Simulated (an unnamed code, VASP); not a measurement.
**One calculation of Lu3AlAs4, two programs**

```
Al As Lu
1.0
     5.62084    0.00000    0.00000
     0.00000    5.62084    0.00000
     0.00000    0.00000    5.62084
Al As Lu
1 4 3
Cartesian
  0.0000 0.0000 0.0000
  2.8104 2.8104 2.8104
  0.0000 0.0000 2.8104
  0.0000 2.8104 0.0000
  2.8104 0.0000 0.0000
  2.8104 2.8104 0.0000
  2.8104 0.0000 2.8104
  0.0000 2.8104 2.8104
```

Alike in both runs: task single point; functional r2SCAN; k mesh 4 × 4 × 4; occupations fermi-dirac, width 0.02 eV; no spin polarisation.

```csv
,VASP,unnamed code
version,VASP 6.6.1,unnamed code
potentials or method,"VASP PAW PBE potentials, release 64 (Al, As, Lu)","plane waves, PAW"
plane-wave cutoff (eV),520,500
valence electrons in the cell,98,138
```

The unnamed code gave:

- pressure (GPa): 0.0

Which values does VASP return?

Pressure (GPa): 0.3.

VASP's potentials were made for PBE, not for r2SCAN. The functional is the same, so the differences come from potentials, cutoffs and numerics. VASP's potentials hold 98 valence electrons a cell and the unnamed code's 138, so a difference there can come from the potentials and not from the codes.

Spin-orbit coupling is off throughout.

Time and hardware:

- unnamed code: 20 s of wall time on 2 threads of an Arm Neoverse V1, started by `dft run input.yaml --threads 2 --pin off --max-ram 3686MiB --backend cpu --events-out ev --progress --plain --runs-dir out`.

Each time is that of a single run on a shared host, so it is rough. A time includes anything else that the run computed. The unnamed code was a development build.
